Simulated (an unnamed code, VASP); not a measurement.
**MgO in VASP and in the unnamed code**

The input INCAR:

```
ALGO = Normal
EDIFF = 1E-6
ENCUT = 840
GGA_COMPAT = False
ISIF = 2
ISMEAR = 0
LASPH = True
LCHARG = False
LREAL = False
LWAVE = False
NBANDS = 24
NELM = 120
PREC = Accurate
SIGMA = 0.05
```

KPOINTS

```
k-points
0
Gamma
  6 6 6
```

File POSCAR:

```
MgO
1.0
    3.4689459734      0.0000000000      0.0000000000
   -1.7344729867      3.0192917963      0.0000000000
    0.0000000000      0.0000000000      4.1780412200
Mg O
2 2
Direct
    0.6666666667      0.3333333333      0.7500000000
    0.3333333333      0.6666666667      0.2500000000
    0.6666666667      0.3333333333      0.2500000000
    0.3333333333      0.6666666667      0.7500000000
```

Input for the unnamed code:

```yaml
crystal:
  lattice:
    - [3.4689459734, 0.0, 0.0]
    - [-1.7344729867, 3.0192917963, 0.0]
    - [0.0, 0.0, 4.17804122]
  atoms:
    - { symbol: Mg, position: [0.6666666667, 0.3333333333, 0.75] }
    - { symbol: Mg, position: [0.3333333333, 0.6666666667, 0.25] }
    - { symbol: O, position: [0.6666666667, 0.3333333333, 0.25] }
    - { symbol: O, position: [0.3333333333, 0.6666666667, 0.75] }
basis:
  ecutwfc: 420
kpoints:
  mp_grid: { grid: [6, 6, 6] }
hamiltonian:
  xc: lda
scf:
  occupations: { method: gaussian, width: 0.05 }
output:
  forces: true
  stress: true
  eigenvalues: true
  write_density: true
  write_potential: true
  elf: true
  volumetric_format: npy
```

Change from the starting cell: strain -0.0050 x Voigt [1, 0, 0, 0, 0, 0], atoms carried along.

Alike in both runs: task single point; functional LDA; k mesh 6 × 6 × 6; occupations gaussian, width 0.05 eV; no spin polarisation.

```csv
,VASP,unnamed code
version,VASP 6.6.1,unnamed code
potentials or method,"VASP PAW LDA potentials, release 64 (Mg_sv, O)","scalar-relativistic, plane waves, PAW"
plane-wave cutoff (eV),840,420
valence electrons in the cell,32,32
```

VASP gave:

- gap on the k mesh at the Fermi level (eV): 3.36
- least direct gap on the mesh (eV): 3.36
- pressure (GPa): -2.9
- traceless stress, the component that is largest in VASP (GPa): 0.64
- rms of the force components (eV/Å): 0.023

What did the unnamed code give for the same quantities?

gap on the k mesh at the Fermi level (eV): 3.36; least direct gap on the mesh (eV): 3.36; pressure (GPa): -3.4; traceless stress, the component that is largest in VASP (GPa): 0.64; rms of the force components (eV/Å): 0.023.

LDA's correlation is that of Perdew and Zunger in VASP and of Perdew and Wang (1992) in the unnamed code. Atom by atom the forces differ by 0.001 eV/Å (rms over components).

Run times:

- unnamed code: 4 s of wall time on 1 thread of an AMD EPYC (Zen 3), started by `dft run input.yaml --threads 1 --pin off --max-ram 2560MiB --backend cpu --events-out ev --progress --plain --runs-dir out`.

Each run was timed once on a shared host, so it is rough. A run may also have computed things that aren't shown. The unnamed code was a development build. These times show the scale of the cost.
